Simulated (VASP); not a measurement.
# SnSe2 (Fm-3m) in VASP: further runs

Aim: see how the results for SnSe2 move with the level of theory and the settings. Levels: PBE, HSE06, PBE-based screened hybrid with 35 % exact exchange. Tasks: single point.

Everything below comes from runs of VASP 6.6.1. Logs are shortened: lines on timing, memory, paths and dates and some standing lists are left out, and cuts for length are marked.

### 1 The cell of the first run

Symmetry: Fm-3m, No. 225, cubic system. The conventional cell has a = 6.814 Å, b = 6.814 Å, c = 6.814 Å, α = 90.00°, β = 90.00°, γ = 90.00°. Within 3.9 Å of Sn (site symmetry m-3m) lie 8 Se at 2.95 Å. Within 3.9 Å of Se (site symmetry -43m) lie 4 Sn at 2.95 Å and 6 Se at 3.41 Å.

### 2 Single point, PBE, collinear spin

File INCAR:

```
PREC     = Accurate       # precision mode
ENCUT    = 520            # plane-wave cutoff, eV
EDIFF    = 1E-6           # SCF threshold, eV
ISMEAR   = -1             # smearing method
SIGMA    = 0.02           # smearing width, eV
LREAL    = F              # projectors in reciprocal space
LASPH    = T              # aspherical terms in the spheres
NELM     = 150            # most SCF steps
ALGO     = Normal         # electronic algorithm
ISIF     = 2              # what is computed and relaxed
LWAVE    = F              # write WAVECAR
LCHARG   = F              # write CHGCAR
ISPIN    = 2              # spin polarisation
MAGMOM   = 0.08 0.18 0.18 # initial moments
LORBIT   = 11             # projections on sites
GGA      = PE             # functional
NBANDS   = 24             # bands
```

File KPOINTS:

```
regular mesh
0
Gamma
  4 4 4
```

File POSCAR:

```
SnSe2
1.0
    0.0000000000      3.4068553702      3.4068553702
    3.4068553702      0.0000000000      3.4068553702
    3.4068553702      3.4068553702      0.0000000000
Sn Se
1 2
Direct
    0.0000000000      0.0000000000      0.0000000000
    0.2500000000      0.2500000000      0.2500000000
    0.7500000000      0.7500000000      0.7500000000
```

Potentials or basis: VASP PAW PBE potentials, release 64 (Sn_d, Se).

Launch:

```console
cat potpaw_PBE.64/Sn_d/POTCAR potpaw_PBE.64/Se/POTCAR > POTCAR
mpirun -np 1 vasp_std > vasp.out
```

OUTCAR:

```text
PREC = Accurate
   ENCUT = 520
   EDIFF = 1E-6
   ISMEAR = -1
   LREAL = F
   LASPH = T
   NELM = 150
   ISIF = 2
   ISPIN = 2
   LORBIT = 11
   GGA = PE

 ion  position               nearest neighbor table
   1  0.000  0.000  0.000-   3 2.95   3 2.95   3 2.95   2 2.95   2 2.95   2 2.95   3 2.95   2 2.95

   2  0.250  0.250  0.250-   1 2.95   1 2.95   1 2.95   1 2.95
   3  0.750  0.750  0.750-   1 2.95   1 2.95   1 2.95   1 2.95

  LATTYP: Found a face centered cubic cell.
 ALAT       =     6.8137107404

  Lattice vectors:

 A1 = (   0.0000000000,   3.4068553702,   3.4068553702)
 A2 = (   3.4068553702,   0.0000000000,   3.4068553702)
 A3 = (   3.4068553702,   3.4068553702,   0.0000000000)

Analysis of symmetry for initial positions (statically):
=====================================================================
 Subroutine PRICEL returns:
 Original cell was already a primitive cell.

 Routine SETGRP: Setting up the symmetry group for a
 face centered cubic supercell.

 Subroutine GETGRP returns: Found 48 space group operations
 (whereof 48 operations were pure point group operations)
 out of a pool of 48 trial point group operations.

The static configuration has the point symmetry O_h .

Analysis of symmetry for dynamics (positions and initial velocities):
=====================================================================
 Subroutine PRICEL returns:
 Original cell was already a primitive cell.

 Routine SETGRP: Setting up the symmetry group for a
 face centered cubic supercell.

 Subroutine GETGRP returns: Found 48 space group operations
 (whereof 48 operations were pure point group operations)
 out of a pool of 48 trial point group operations.

The dynamic configuration has the point symmetry O_h .

Analysis of structural, dynamic, and magnetic symmetry:
=====================================================================
 Subroutine PRICEL returns:
 Original cell was already a primitive cell.

 Routine SETGRP: Setting up the symmetry group for a
 face centered cubic supercell.

 Subroutine GETGRP returns: Found 48 space group operations
 (whereof 48 operations were pure point group operations)
 out of a pool of 48 trial point group operations.

The overall configuration has the point symmetry O_h .

 Subroutine INISYM returns: Found 48 space group operations
 (whereof 48 operations are pure point group operations),
 and found     1 'primitive' translations

----------------------------------------------------------------------------------------

                                     Primitive cell

  volume of cell :      79.0844

  direct lattice vectors                    reciprocal lattice vectors
     0.000000000  3.406855370  3.406855370    -0.146762908  0.146762908  0.146762908
     3.406855370  0.000000000  3.406855370     0.146762908 -0.146762908  0.146762908
     3.406855370  3.406855370  0.000000000     0.146762908  0.146762908 -0.146762908

  length of vectors
     4.818021070  4.818021070  4.818021070     0.254200813  0.254200813  0.254200813

  position of ions in fractional coordinates (direct lattice)
     0.000000000  0.000000000  0.000000000
     0.250000000  0.250000000  0.250000000
     0.750000000  0.750000000  0.750000000

  ion indices of the primitive-cell ions
   primitive index   ion index
                 1           1
                 2           2
                 3           3

----------------------------------------------------------------------------------------

 KPOINTS: regular mesh

Automatic generation of k-mesh.
 Grid dimensions read from file:
 generate k-points for:    4    4    4

 Generating k-lattice:

  Cartesian coordinates                     Fractional coordinates (reciprocal lattice)
    -0.036690727  0.036690727  0.036690727     0.250000000  0.000000000  0.000000000
     0.036690727 -0.036690727  0.036690727     0.000000000  0.250000000  0.000000000
     0.036690727  0.036690727 -0.036690727     0.000000000  0.000000000  0.250000000

  Length of vectors
     0.063550203  0.063550203  0.063550203

  Shift w.r.t. Gamma in fractional coordinates (k-lattice)
     0.000000000  0.000000000  0.000000000

 Subroutine IBZKPT returns following result:
 ===========================================

 Found      8 irreducible k-points:

 Following reciprocal coordinates:
            Coordinates               Weight
  0.000000  0.000000  0.000000      1.000000
  0.250000  0.000000  0.000000      8.000000
  0.500000  0.000000  0.000000      4.000000
  0.250000  0.250000  0.000000      6.000000
  0.500000  0.250000  0.000000     24.000000
 -0.250000  0.250000  0.000000     12.000000
  0.500000  0.500000  0.000000      3.000000
 -0.250000  0.500000  0.250000      6.000000
   k-points           NKPTS =      8   k-points in BZ     NKDIM =      8   number of bands    NBANDS=     24
   number of dos      NEDOS =    301   number of ions     NIONS =      3
   total plane-waves  NPLWV =  46656
   dimension x,y,z NGX =    36 NGY =   36 NGZ =   36
   dimension x,y,z NGXF=    72 NGYF=   72 NGZF=   72
   ions per type =               1   2
   NGX,Y,Z   is equivalent  to a cutoff of  12.42, 12.42, 12.42 a.u.
   NGXF,Y,Z  is equivalent  to a cutoff of  24.84, 24.84, 24.84 a.u.
 SYSTEM =  unknown system
   PREC   = accura    normal or accurate (medium, high low for compatibility)
   ISTART =      0    job   : 0-new  1-cont  2-samecut
   ICHARG =      2    charge: 1-file 2-atom 10-const
   ISPIN  =      2    spin polarized calculation?
   LNONCOLLINEAR =      F non collinear calculations
   LSORBIT =      F    spin-orbit coupling
   LASPH  =      T    aspherical Exc in radial PAW
   ENCUT  =  520.0 eV  38.22 Ry    6.18 a.u.   8.96  8.96  8.96*2*pi/ulx,y,z
   NELM   =    150;   NELMIN=  2; NELMDL= -5     # of ELM steps
   EDIFF  = 0.1E-05   stopping-criterion for ELM
   LREAL  =      F    real-space projection
   EDIFFG = 0.1E-04   stopping-criterion for IOM
   NSW    =      0    number of steps for IOM
   IBRION =     -1    ionic relax: 0-MD 1-quasi-New 2-CG
   NFREE  =      0    steps in history (QN), initial steepest desc. (CG)
   ISIF   =      2    stress and relaxation
   ISYM   =      2    0-nonsym 1-usesym 2-fastsym
   POTIM  = 0.5000    time-step for ionic-motion
   TEBEG  =    0.0;   TEEND  =   0.0 temperature during run
   PSTRESS=    0.0 pullay stress
   NELECT =      26.0000    total number of electrons
   NUPDOWN=      -1.0000    fix difference up-down
   EMIN   =  10.00;   EMAX   =-10.00  energy-range for DOS
   EFERMI =   0.00;   METHOD = LEGACY
   ISMEAR =    -1;   SIGMA  =   0.02  broadening in eV -4-tet -1-fermi 0-gaus
   EFERMI_NEDOS =   21; number of points for ismear=-14 and -15
   IALGO  =     38    algorithm
   IMIX   =      4    mixing-type and parameters
     AMIX     =   0.40;   BMIX     =  1.00
     AMIX_MAG =   1.60;   BMIX_MAG =  1.00
  volume/ion in A,a.u.               =      26.36       177.90
  Fermi-wavevector in a.u.,A,eV,Ry     =   1.129888  2.135180 17.369851  1.276648
  Thomas-Fermi vector in A             =   2.266583
   LORBIT       =     11    0 simple, 1 ext, 2 COOP (PROOUT), +10 PAW based schemes
   GGA     = PE    functional components
   LHFCALC =     F    Hartree Fock is set to
   AEXX    =    0.0000 exact exchange contribution
   IVDW    =     0    specifies the selected vdW correction
   LEPSILON=     F    determine dielectric tensor
   LRPA    =     F    only Hartree local field effects (RPA)
 spin polarized calculation
  energy-cutoff  :      520.00
  volume of cell :       79.08
 maximum number of plane-waves:      2148
   NGX = 17   NGY = 17   NGZ = 17

 number of electron      26.0000002 magnetization       0.5250922

 Free energy of the ion-electron system (eV)
  ---------------------------------------------------
  ext. energy  EPLUGINS =         0.00000000
  ---------------------------------------------------
  free energy    TOTEN  =       -10.53068020 eV

  energy without entropy =      -10.52762501  energy(sigma->0) =      -10.52915260

 E-fermi :   4.5072     XC(G=0):  -9.4586

 val. band max:        4.4537452306   @ k =  -0.2500   0.2500   0.0000
 cond. band min:       4.6043490792   @ k =   0.5000   0.2500   0.0000
 fundamental gap:      0.1506038487
 Fermi energy:         4.5072088294

 spin component 1

 k-point     1 :       0.0000    0.0000    0.0000
  band No.  band energies     occupation
      1     -16.9030      1.00000
      2     -16.9030      1.00000
      3     -16.9030      1.00000
      4     -16.8879      1.00000
      5     -16.8879      1.00000
      6      -9.5718      1.00000
[... 16 lines left out ...]
     23      17.4598      0.00000
     24      19.7252      0.00000
[... 165 lines left out ...]
      1     -16.9058      1.00000
      2     -16.9058      1.00000
      3     -16.8952      1.00000
      4     -16.8889      1.00000
      5     -16.8867      1.00000
      6      -7.9993      1.00000
[... 16 lines left out ...]
     23      14.9663      0.00000
     24      16.5295      0.00000
 Fermi energy:         4.5072088294

 spin component 2

 k-point     1 :       0.0000    0.0000    0.0000
  band No.  band energies     occupation
      1     -16.8777      1.00000
      2     -16.8777      1.00000
      3     -16.8777      1.00000
      4     -16.8613      1.00000
      5     -16.8613      1.00000
      6      -9.4212      1.00000
[... 16 lines left out ...]
     23      17.5973      0.00000
     24      19.8740      0.00000
[... 166 lines left out ...]
      2     -16.8803      1.00000
      3     -16.8700      1.00000
      4     -16.8622      1.00000
      5     -16.8601      1.00000
      6      -7.8335      1.00000
[... 16 lines left out ...]
     23      15.0853      0.00000
     24      16.6394      0.00000

------------------------ aborting loop because EDIFF is reached ----------------------------------------

  FORCE on cell =-STRESS in cart. coord.  units (eV):
  Direction    XX          YY          ZZ          XY          YZ          ZX
  --------------------------------------------------------------------------------------
  -------------------------------------------------------------------------------------
  Total        0.8102237      0.8102237      0.8102237      0.0000000      0.0000000     -0.0000000
  in kB       16.4143781     16.4143781     16.4143781      0.0000000      0.0000000     -0.0000000
  external PRESSURE =      16.4143781 kB  Pullay stress =       0.0000000 kB

 VOLUME and BASIS-vectors are now :
 -----------------------------------------------------------------------------
  energy-cutoff  :      520.00
  volume of cell :       79.08
      direct lattice vectors                 reciprocal lattice vectors
     0.000000000  3.406855370  3.406855370    -0.146762908  0.146762908  0.146762908
     3.406855370  0.000000000  3.406855370     0.146762908 -0.146762908  0.146762908
     3.406855370  3.406855370  0.000000000     0.146762908  0.146762908 -0.146762908

 POSITION                                       TOTAL-FORCE (eV/Angst)
 -----------------------------------------------------------------------------------
      0.00000      0.00000      0.00000         0.000000     -0.000000     -0.000000
      1.70343      1.70343      1.70343        -0.000000     -0.000000     -0.000000
      5.11028      5.11028      5.11028         0.000000      0.000000      0.000000
 -----------------------------------------------------------------------------------
    total drift:                               -0.000000      0.000000      0.000000

  FREE ENERGIE OF THE ION-ELECTRON SYSTEM (eV)
  ---------------------------------------------------
  free  energy   TOTEN  =       -10.5306801967 eV

  energy  without entropy=      -10.5276250114  energy(sigma->0) =      -10.52915260

 total charge

# of ion       s       p       d       tot
------------------------------------------
    1        1.251   0.755  10.030  12.036
    2        1.501   2.217   0.027   3.745
    3        1.501   2.217   0.027   3.745
--------------------------------------------------
tot          4.254   5.189  10.084  19.527

 magnetization (x)

# of ion       s       p       d       tot
------------------------------------------
    1        0.069   0.004   0.004   0.078
    2        0.003   0.127   0.002   0.132
    3        0.003   0.127   0.002   0.132
--------------------------------------------------
tot          0.076   0.258   0.008   0.342
```

It took 32 s on 1 thread of AMD EPYC 7R13 (Zen 3), shared host; peak memory 0.21 GiB.

What came out:

```yaml
Free_energy: -10.5307 eV
Pressure: 1.6 GPa
Net_moment: 0.53 μB per cell
Site_moments: Sn +0.08; Se +0.13 μB
Valence_electrons_inside_the_program's_atomic_spheres: Sn 12.04; Se 3.75
```

Levels at points of the mesh, in eV from the Fermi level:
Spin up:
```tsv
k point	band 11	band 12	band 13	band 14	band 15	band 16
(0.00, 0.00, 0.00)	-2.88	-1.48	-1.48	-1.48	1.99	1.99
(0.50, 0.00, 0.00)	-2.95	-2.09	-2.09	1.06	4.06	4.06
(0.50, 0.50, 0.00)	-1.24	0.16	0.16	0.66	2.62	5.37
```
Spin down:
```tsv
k point	band 11	band 12	band 13	band 14	band 15	band 16
(0.00, 0.00, 0.00)	-2.72	-1.35	-1.35	-1.35	2.12	2.12
(0.50, 0.00, 0.00)	-2.80	-1.93	-1.93	1.23	4.18	4.18
(0.50, 0.50, 0.00)	-1.10	0.33	0.33	0.84	2.71	5.48
```

Caveat: the k points lie up to 0.40 Å⁻¹ apart; a moment this small can come from the mesh or the smearing; the structure was generated, so it needn't be the stable form of SnSe2; spin-orbit coupling is left out, which moves the levels of the heavy elements.

(Continued in part 2 of 2.)
